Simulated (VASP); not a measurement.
# MnO2 (P-3m1) in VASP: further runs

The runs below take MnO2 through single point, with PBE, PBE+D4.

Everything below comes from runs of VASP 6.6.1. Logs are shortened: lines on timing, memory, paths and dates and some standing lists are left out, and cuts for length are marked.

## 1. The cell of the first run

The structure is trigonal, space group P-3m1 (No. 164). The conventional cell has a = 2.877 Å, b = 2.877 Å, c = 5.446 Å, α = 90.00°, β = 90.00°, γ = 120.00°. Within 2.5 Å of Mn (site symmetry -3m) lie 6 O at 1.92 Å. Within 2.5 Å of O (site symmetry 3m) lie 3 Mn at 1.92 Å.

## 2. Single point, PBE

Contents of INCAR:

```
ALGO = Normal
EDIFF = 1E-6
ENCUT = 520
GGA = PE
ISIF = 2
ISMEAR = 0
LASPH = True
LCHARG = False
LREAL = False
LWAVE = False
NBANDS = 20
NELM = 60
PREC = Accurate
SIGMA = 0.05
```

Contents of KPOINTS:

```
k-points
0
Gamma
  14 14 6
```

Contents of POSCAR:

```
MnO2
1.0
    2.8768068094      0.0000000000      0.0000000000
   -1.4384034047      2.4913877787      0.0000000000
    0.0000000000      0.0000000000      5.4464523635
Mn O
1 2
Direct
    0.0000000000      0.0000000000      0.0000000000
    0.3333333333      0.6666666667      0.1753671606
    0.6666666667      0.3333333333      0.8246328394
```

Potentials or basis: VASP PAW PBE potentials, release 64 (Mn_pv, O).

Run with:

```bash
> cat potpaw_PBE.64/Mn_pv/POTCAR potpaw_PBE.64/O/POTCAR > POTCAR
> mpirun -np 1 vasp_std > vasp.out
```

OUTCAR:

```text
EDIFF = 1E-6
   ENCUT = 520
   GGA = PE
   ISIF = 2
   ISMEAR = 0
   LASPH = True
   LREAL = False
   NELM = 60
   PREC = Accurate

 ion  position               nearest neighbor table
   1  0.000  0.000  0.000-   2 1.92   3 1.92   2 1.92   3 1.92   3 1.92   2 1.92
   2  0.333  0.667  0.175-   1 1.92   1 1.92   1 1.92
   3  0.667  0.333  0.825-   1 1.92   1 1.92   1 1.92

  LATTYP: Found a hexagonal cell.
 ALAT       =     2.8768068094
 C/A-ratio  =     1.8932284037

  Lattice vectors:

 A1 = (   2.8768068094,   0.0000000000,   0.0000000000)
 A2 = (  -1.4384034047,   2.4913877787,   0.0000000000)
 A3 = (   0.0000000000,   0.0000000000,   5.4464523635)

Analysis of symmetry for initial positions (statically):
=====================================================================
 Subroutine PRICEL returns:
 Original cell was already a primitive cell.

 Routine SETGRP: Setting up the symmetry group for a
 hexagonal supercell.

 Subroutine GETGRP returns: Found 12 space group operations
 (whereof 12 operations were pure point group operations)
 out of a pool of 24 trial point group operations.

The static configuration has the point symmetry D_3d.

Analysis of symmetry for dynamics (positions and initial velocities):
=====================================================================
 Subroutine PRICEL returns:
 Original cell was already a primitive cell.

 Routine SETGRP: Setting up the symmetry group for a
 hexagonal supercell.

 Subroutine GETGRP returns: Found 12 space group operations
 (whereof 12 operations were pure point group operations)
 out of a pool of 24 trial point group operations.

The dynamic configuration has the point symmetry D_3d.

 Subroutine INISYM returns: Found 12 space group operations
 (whereof 12 operations are pure point group operations),
 and found     1 'primitive' translations

----------------------------------------------------------------------------------------

                                     Primitive cell

  volume of cell :      39.0360

  direct lattice vectors                    reciprocal lattice vectors
     2.876806809  0.000000000  0.000000000     0.347607631  0.200691359  0.000000000
    -1.438403405  2.491387779  0.000000000     0.000000000  0.401382719  0.000000000
     0.000000000  0.000000000  5.446452363     0.000000000  0.000000000  0.183605755

  length of vectors
     2.876806809  2.876806809  5.446452363     0.401382719  0.401382719  0.183605755

  position of ions in fractional coordinates (direct lattice)
     0.000000000  0.000000000  0.000000000
     0.333333333  0.666666667  0.175367161
     0.666666667  0.333333333  0.824632839

  ion indices of the primitive-cell ions
   primitive index   ion index
                 1           1
                 2           2
                 3           3

----------------------------------------------------------------------------------------

 KPOINTS: k-points

Automatic generation of k-mesh.
 Grid dimensions read from file:
 generate k-points for:   14   14    6

 Generating k-lattice:

  Cartesian coordinates                     Fractional coordinates (reciprocal lattice)
     0.024829117  0.014335097  0.000000000     0.071428571  0.000000000  0.000000000
     0.000000000  0.028670194  0.000000000     0.000000000  0.071428571  0.000000000
     0.000000000  0.000000000  0.030600959     0.000000000  0.000000000  0.166666667

  Length of vectors
     0.028670194  0.028670194  0.030600959

  Shift w.r.t. Gamma in fractional coordinates (k-lattice)
     0.000000000  0.000000000  0.000000000

 Subroutine IBZKPT returns following result:
 ===========================================

 Found    128 irreducible k-points:

 Following reciprocal coordinates:
            Coordinates               Weight
  0.000000  0.000000  0.000000      1.000000
  0.071429 -0.000000  0.000000      6.000000
  0.142857 -0.000000  0.000000      6.000000
  0.214286 -0.000000  0.000000      6.000000
  0.285714 -0.000000  0.000000      6.000000
  0.357143 -0.000000  0.000000      6.000000
[... 16 lines left out ...]
  0.285714  0.285714  0.000000      6.000000
  0.357143  0.285714  0.000000      6.000000
 [... further k-points ...]
   k-points           NKPTS =    128   k-points in BZ     NKDIM =    128   number of bands    NBANDS=     20
   number of dos      NEDOS =    301   number of ions     NIONS =      3
   total plane-waves  NPLWV =  24192
   dimension x,y,z NGX =    24 NGY =   24 NGZ =   42
   dimension x,y,z NGXF=    48 NGYF=   48 NGZF=   84
   ions per type =               1   2
   NGX,Y,Z   is equivalent  to a cutoff of  13.87, 13.87, 12.82 a.u.
   NGXF,Y,Z  is equivalent  to a cutoff of  27.74, 27.74, 25.64 a.u.
 SYSTEM =  unknown system
   PREC   = accura    normal or accurate (medium, high low for compatibility)
   ISTART =      0    job   : 0-new  1-cont  2-samecut
   ICHARG =      2    charge: 1-file 2-atom 10-const
   ISPIN  =      1    spin polarized calculation?
   LNONCOLLINEAR =      F non collinear calculations
   LSORBIT =      F    spin-orbit coupling
   LASPH  =      T    aspherical Exc in radial PAW
   ENCUT  =  520.0 eV  38.22 Ry    6.18 a.u.   5.35  5.35 10.13*2*pi/ulx,y,z
   NELM   =     60;   NELMIN=  2; NELMDL= -5     # of ELM steps
   EDIFF  = 0.1E-05   stopping-criterion for ELM
   LREAL  =      F    real-space projection
   EDIFFG = 0.1E-04   stopping-criterion for IOM
   NSW    =      0    number of steps for IOM
   IBRION =     -1    ionic relax: 0-MD 1-quasi-New 2-CG
   NFREE  =      0    steps in history (QN), initial steepest desc. (CG)
   ISIF   =      2    stress and relaxation
   ISYM   =      2    0-nonsym 1-usesym 2-fastsym
   POTIM  = 0.5000    time-step for ionic-motion
   TEBEG  =    0.0;   TEEND  =   0.0 temperature during run
   PSTRESS=    0.0 pullay stress
   NELECT =      25.0000    total number of electrons
   NUPDOWN=      -1.0000    fix difference up-down
   EMIN   =  10.00;   EMAX   =-10.00  energy-range for DOS
   EFERMI =   0.00;   METHOD = LEGACY
   ISMEAR =     0;   SIGMA  =   0.05  broadening in eV -4-tet -1-fermi 0-gaus
   EFERMI_NEDOS =   21; number of points for ismear=-14 and -15
   IALGO  =     38    algorithm
   IMIX   =      4    mixing-type and parameters
     AMIX     =   0.40;   BMIX     =  1.00
     AMIX_MAG =   1.60;   BMIX_MAG =  1.00
  volume/ion in A,a.u.               =      13.01        87.81
  Fermi-wavevector in a.u.,A,eV,Ry     =   1.411127  2.666644 27.093020  1.991281
  Thomas-Fermi vector in A             =   2.533011
   LORBIT       =      0    0 simple, 1 ext, 2 COOP (PROOUT), +10 PAW based schemes
   GGA     = PE    functional components
   LHFCALC =     F    Hartree Fock is set to
   AEXX    =    0.0000 exact exchange contribution
   IVDW    =     0    specifies the selected vdW correction
   LEPSILON=     F    determine dielectric tensor
   LRPA    =     F    only Hartree local field effects (RPA)
 non-spin polarized calculation
 Gauss-broadening in eV      SIGMA  =   0.05
  energy-cutoff  :      520.00
  volume of cell :       39.04
 maximum number of plane-waves:      1077
 NGX is ok and might be reduce to    24
   NGX = 11   NGY = 11   NGZ = 21

 number of electron      24.9999985 magnetization

 Free energy of the ion-electron system (eV)
  ---------------------------------------------------
  ext. energy  EPLUGINS =         0.00000000
  ---------------------------------------------------
  free energy    TOTEN  =       -22.62538373 eV

  energy without entropy =      -22.61976242  energy(sigma->0) =      -22.62257308

 E-fermi :   1.6743     XC(G=0):  -9.5535

 val. band max:        1.6729003566   @ k =   0.2857   0.2143   0.5000
 cond. band min:       1.7131257898   @ k =  -0.1429   0.4286   0.3333
 fundamental gap:      0.0402254331
 Fermi energy:         1.6742947301

 k-point     1 :       0.0000    0.0000    0.0000
  band No.  band energies     occupation
      1     -47.1075      2.00000
      2     -47.1075      2.00000
      3     -46.9715      2.00000
      4     -18.0221      2.00000
      5     -15.9888      2.00000
      6      -4.0533      2.00000
[... 12 lines left out ...]
     19      13.6290      0.00000
     20      19.7388      0.00000

 k-point     2 :       0.0714   -0.0000    0.0000
  band No.  band energies     occupation
      1     -47.1156      2.00000
      2     -47.1093      2.00000
      3     -46.9701      2.00000
      4     -17.9599      2.00000
      5     -16.0029      2.00000
      6      -3.9813      2.00000
[... 12 lines left out ...]
     19      13.7306      0.00000
     20      19.7083      0.00000

 k-point     3 :       0.1429   -0.0000    0.0000
  band No.  band energies     occupation
      1     -47.1382      2.00000
      2     -47.1144      2.00000
      3     -46.9662      2.00000
      4     -17.7821      2.00000
      5     -16.0438      2.00000
      6      -3.9781      2.00000
[... 12 lines left out ...]
     19      14.0201      0.00000
     20      19.3091      0.00000

 k-point     4 :       0.2143   -0.0000    0.0000
  band No.  band energies     occupation
      1     -47.1707      2.00000
      2     -47.1217      2.00000
      3     -46.9606      2.00000
      4     -17.5140      2.00000
      5     -16.1048      2.00000
      6      -4.0694      2.00000
[... 12 lines left out ...]
     19      14.4392      0.00000
     20      18.1269      0.00000

 k-point     5 :       0.2857   -0.0000    0.0000
  band No.  band energies     occupation
      1     -47.2067      2.00000
      2     -47.1298      2.00000
      3     -46.9544      2.00000
      4     -17.1978      2.00000
      5     -16.1768      2.00000
      6      -4.1733      2.00000
[... 12 lines left out ...]
     19      14.8461      0.00000
     20      17.0559      0.00000
[... 353 lines left out ...]
      6      -4.1808      2.00000
[... 12 lines left out ...]
     19      15.7566      0.00000
     20      16.4467      0.00000

 k-point    22 :       0.3571    0.2143    0.0000
  band No.  band energies     occupation
      1     -47.2456      2.00000
      2     -47.1823      2.00000
      3     -46.9415      2.00000
      4     -16.4469      2.00000
      5     -16.3569      2.00000
      6      -4.3598      2.00000
[... 12 lines left out ...]
     19      16.0546      0.00000
     20      16.3660      0.00000

 k-point    23 :       0.2857    0.2857    0.0000
  band No.  band energies     occupation
      1     -47.2362      2.00000
      2     -47.1938      2.00000
      3     -46.9412      2.00000
      4     -16.4459      2.00000
      5     -16.3436      2.00000
      6      -4.0771      2.00000
[... 12 lines left out ...]
     19      15.7689      0.00000
     20      16.6706      0.00000

 k-point    24 :       0.3571    0.2857    0.0000
  band No.  band energies     occupation
      1     -47.2306      2.00000
      2     -47.2056      2.00000
      3     -46.9404      2.00000
      4     -16.3746      2.00000
      5     -16.3734      2.00000
      6      -4.0646      2.00000
[... 12 lines left out ...]
     19      15.6190      0.00000
     20      16.7938      0.00000

 [... further k-points ...]
[... 5 lines left out ...]
  --------------------------------------------------------------------------------------
  -------------------------------------------------------------------------------------
  Total       -2.3121837     -2.3121837     -0.6136086      0.0000000      0.0000000      0.0000000
  in kB      -94.9002109    -94.9002109    -25.1846704      0.0000000      0.0000000      0.0000000
  external PRESSURE =     -71.6616974 kB  Pullay stress =       0.0000000 kB

 VOLUME and BASIS-vectors are now :
 -----------------------------------------------------------------------------
  energy-cutoff  :      520.00
  volume of cell :       39.04
      direct lattice vectors                 reciprocal lattice vectors
     2.876806809  0.000000000  0.000000000     0.347607631  0.200691359  0.000000000
    -1.438403405  2.491387779  0.000000000     0.000000000  0.401382719  0.000000000
     0.000000000  0.000000000  5.446452363     0.000000000  0.000000000  0.183605755

 POSITION                                       TOTAL-FORCE (eV/Angst)
 -----------------------------------------------------------------------------------
      0.00000      0.00000      0.00000        -0.000000      0.000000      0.000000
     -0.00000      1.66093      0.95513         0.000000     -0.000000     -0.294699
      1.43840      0.83046      4.49132        -0.000000      0.000000      0.294699
 -----------------------------------------------------------------------------------
    total drift:                                0.000000      0.000000     -0.000000

  FREE ENERGIE OF THE ION-ELECTRON SYSTEM (eV)
  ---------------------------------------------------
  free  energy   TOTEN  =       -22.6253837334 eV

  energy  without entropy=      -22.6197624191  energy(sigma->0) =      -22.62257308
```

It took 38 s on 1 thread of Intel Xeon 6975P-C (Granite Rapids), shared host; peak memory 0.22 GiB.

Results:

```
Free energy   : -22.6254 eV
Pressure      : -7.2 GPa
Largest force : 0.295 eV/Å
```

Forces on the atoms (eV/Å):
```
Mn   0.000  0.000  0.000
O    0.000  0.000 -0.295
O    0.000  0.000  0.295
```

Levels at points of the mesh, in eV from the Fermi level:
| k point | band 9 | band 10 | band 11 | band 12 | band 13 | band 14 | band 15 | band 16 | band 17 | band 18 |
| --- | --- | --- | --- | --- | --- | --- | --- | --- | --- | --- |
| (0.00, 0.00, 0.00) | -1.92 | -1.75 | -1.75 | -0.81 | -0.81 | 0.85 | 3.27 | 3.27 | 6.36 | 10.11 |
| (0.50, 0.00, 0.00) | -3.73 | -3.14 | -2.48 | -0.38 | -0.20 | 0.22 | 2.66 | 3.16 | 11.29 | 12.00 |
| (0.00, 0.00, 0.50) | -2.37 | -1.76 | -1.76 | -0.81 | -0.81 | 0.93 | 3.28 | 3.28 | 7.81 | 8.63 |
| (0.50, 0.00, 0.50) | -3.70 | -3.13 | -2.33 | -0.40 | -0.20 | 0.21 | 2.65 | 3.15 | 10.82 | 12.20 |

Caveat: an odd number of electrons without spin polarisation forces a metal; a magnetic or distorted state may lie lower; the run has no spin polarisation; semilocal functionals often make such compounds metallic where correlation or magnetic order opens a gap, which also shifts bond lengths. With open d or f shells a metallic result of PBE can be an artefact of self-interaction; +U or a hybrid may open a gap.

(Continued in part 2 of 2.)
